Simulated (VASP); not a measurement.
Here is a VASP 6.6.1 calculation.

File INCAR:

```
SYSTEM = Hf2Pd2Se2Br2O3
ALGO = Normal ; EDIFF = 1E-8
ENCUT = 520 ; GGA = PE
ISIF = 2 ; ISMEAR = -1
LASPH = .TRUE. ; LCHARG = .FALSE.
LEFG = .TRUE. ; LREAL = .FALSE.
LWAVE = .FALSE. ; NBANDS = 53
NELM = 100 ; PREC = Accurate
SIGMA = 0.05
```

KPOINTS

```
k-points
0
G
  5 5 4
  0 0 0
```

File POSCAR:

```
Hf2Pd2Se2Br2O3
1.0
    5.6066300000     -0.0934600000     -0.0140900000
    1.6139300000      5.3351200000      0.0025100000
    1.3691600000      1.9152900000      8.3154300000
Hf Pd Se Br O
2 2 2 2 3
Direct
    0.2331700000      0.6516100000      0.0228400000
    0.7668300000      0.3483900000      0.9771600000
    0.0000000000      0.5000000000      0.5000000000
    0.0000000000      0.0000000000      0.5000000000
    0.0241900000      0.3391700000      0.2533100000
    0.9758100000      0.6608300000      0.7466900000
    0.5000000000      0.5000000000      0.5000000000
    0.5000000000      0.0000000000      0.5000000000
    0.4479200000      0.3572400000      0.9210100000
    0.5520800000      0.6427600000      0.0789900000
    0.0000000000      0.0000000000      0.0000000000
```

Potentials or basis: VASP PAW PBE potentials, release 64 (Hf_pv, Pd, Se, Br, O).

Run with:

```bash
$ cat potpaw_PBE.64/Hf_pv/POTCAR potpaw_PBE.64/Pd/POTCAR potpaw_PBE.64/Se/POTCAR potpaw_PBE.64/Br/POTCAR potpaw_PBE.64/O/POTCAR > POTCAR
$ mpirun -np 1 vasp_std > vasp.out
```

Estimate the largest force.

0.141 eV/Å.

Predict the pressure.

-0.5 GPa.

Estimate the band gap on the k mesh.

zero (bands 42 and 43 overlap by 1.14 eV).

Forces on the atoms (eV/Å):
```
Hf   0.048 -0.020 -0.052
Hf  -0.048  0.020  0.052
Pd   0.000  0.000  0.000
Pd   0.000  0.000  0.000
Se   0.023 -0.002 -0.071
Se  -0.023  0.002  0.071
Br   0.000  0.000  0.000
Br   0.000  0.000  0.000
O    0.065  0.108  0.064
O   -0.065 -0.108 -0.064
O    0.000  0.000  0.000
```

Caveat: without QUAD_EFG the Cq values of the log hold for a quadrupole moment of 1 mb, not for the nuclei; spin-orbit coupling is left out, which moves the levels of the heavy elements.

Timing: the VASP run behind this (11 atoms in its input) needed 23 min of wall time on one MPI rank of Intel Xeon 8481C. The host was shared, so the time is rough.
